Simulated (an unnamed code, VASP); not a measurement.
BP: VASP beside the unnamed code

The input INCAR:

```
ALGO = Normal ; EDIFF = 1E-6
ENCUT = 500 ; GGA = PE
GGA_COMPAT = F ; ISIF = 2
ISMEAR = -1 ; LASPH = T
LCHARG = T ; LELF = T
LREAL = F ; LVHAR = T
LWAVE = F ; NBANDS = 11
NELM = 120 ; PREC = Accurate
SIGMA = 0.05
```

File KPOINTS:

```
k-points
0
Gamma
  8 8 8
```

POSCAR

```
BP
1.0
   -0.0113450000      2.2690000000      2.2690000000
    2.2690000000     -0.0113450000      2.2690000000
    2.2576550000      2.2576550000      0.0000000000
B P
1 1
Direct
    0.0000000000      0.0000000000      0.0000000000
    0.2500000000      0.2500000000      0.2500000000
```

Input for the unnamed code:

```yaml
crystal:
  lattice:
    - [-0.011345000000000001, 2.269, 2.269]
    - [2.269, -0.011345000000000001, 2.269]
    - [2.257655, 2.257655, 0.0]
  atoms:
    - { symbol: B, position: [0.0, 0.0, 0.0] }
    - { symbol: P, position: [0.25, 0.25, 0.25] }
basis:
  ecutwfc: 550.0
kpoints:
  mp_grid:
    grid: [8, 8, 8]
hamiltonian:
  pseudopotentials:
    kind: paw
scf:
  convergence:
    dr2_threshold: 1.0e-09
  occupations:
    method: fermi_dirac
    width: 0.05
output:
  stress: true
```

Alike in both runs: task single point; functional PBE; k mesh 8 × 8 × 8; occupations fermi-dirac, width 0.05 eV; no spin polarisation.

```csv
,VASP,unnamed code
version,VASP 6.6.1,unnamed code
potentials or method,"VASP PAW PBE potentials, release 64 (B, P), cutoff 500 eV","plane waves, PAW"
valence electrons in the cell,8,8
```

|  | VASP | unnamed code | unnamed code less VASP |
| --- | --- | --- | --- |
| pressure (GPa) | 0.9 | 1.2 | +0.21 |
| traceless stress, the component that is largest in VASP (GPa) | 2.06 | 2.06 | -0.002 |

The unnamed code's warnings: stress scf threshold loose.
